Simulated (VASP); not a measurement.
Write the native input for VASP 6.6.1 that does the following.

| Property | Result |
| --- | --- |
| Task | single point |
| Functional | r2SCAN |
| Potentials or basis | VASP PAW PBE potentials, release 64 (Mo_sv, S) |
| Cutoff | 550 eV |
| k mesh | 3 × 3 × 1 |
| Occupations | fermi-dirac, width 0.01 eV |
| Spin | no spin polarisation |
| Dipole correction | no |
| Further INCAR settings | ALGO = Normal; EDIFF = 1e-06; NBANDS = 20 |

The system is MoS2, a slab with vacuum.

```
Mo S
1.0
     3.18413    0.00000    0.00000
    -1.59206    2.75753    0.00000
     0.00000    0.00000   17.33460
Mo S
1 2
Direct
  0.99538 0.99693 0.99992
  0.33787 0.66740 0.08905
  0.34263 0.67512 0.91118
```

These files were run (other wordings do the same):

POSCAR

```
MoS2
1.0
    3.1841260800      0.0000000000      0.0000000000
   -1.5920630400      2.7575340800      0.0000000000
    0.0000000000      0.0000000000     17.3345999500
Mo S
1 2
Direct
   -0.0046203738     -0.0030717667     -0.0000762514
    0.3378666379      0.6674035300      0.0890507793
    0.3426280051      0.6751230660      0.9111774735
```

INCAR.step1

```
  PREC = Accurate
  ENCUT = 550
  ISMEAR = -1
  SIGMA = 0.01
  LREAL = F
  LASPH = T
  NELM = 120
  NBANDS = 20
  GGA = PE
  ALGO = Normal
  EDIFF = 1E-5
  LWAVE = T
  LCHARG = F
  GGA_COMPAT = F
```

INCAR.step2

```
  PREC = Accurate
  ENCUT = 550
  EDIFF = 1E-6
  ISMEAR = -1
  SIGMA = 0.01
  LREAL = F
  LASPH = T
  NELM = 120
  ALGO = Normal
  ISIF = 2
  LWAVE = F
  LCHARG = F
  METAGGA = R2SCAN
  LMIXTAU = T
  NBANDS = 20
  ISTART = 1
  GGA_COMPAT = F
```

KPOINTS

```
Automatic mesh
0
Gamma
  3 3 1
```

Potentials or basis: VASP PAW PBE potentials, release 64 (Mo_sv, S).

Command:

```console
$ cat potpaw_PBE.64/Mo_sv/POTCAR potpaw_PBE.64/S/POTCAR > POTCAR
$ cp INCAR.step1 INCAR
$ mpirun -np 1 vasp_std > vasp.out
$ cp INCAR.step2 INCAR
$ mpirun -np 1 vasp_std > vasp.out
```

It gave:

The largest force is 0.756 eV/Å and the band gap on the k mesh is 1.66 eV (least direct gap 1.74 eV).

Caveat: the k points lie up to 0.76 Å⁻¹ apart; there is no dipole correction, which matters where the two faces differ; the PAW data sets were made with another functional, which shifts forces and pressure a little.

It took 70 s on 1 thread of Intel Xeon 8481C, on a shared host, peak memory 0.29 GiB.
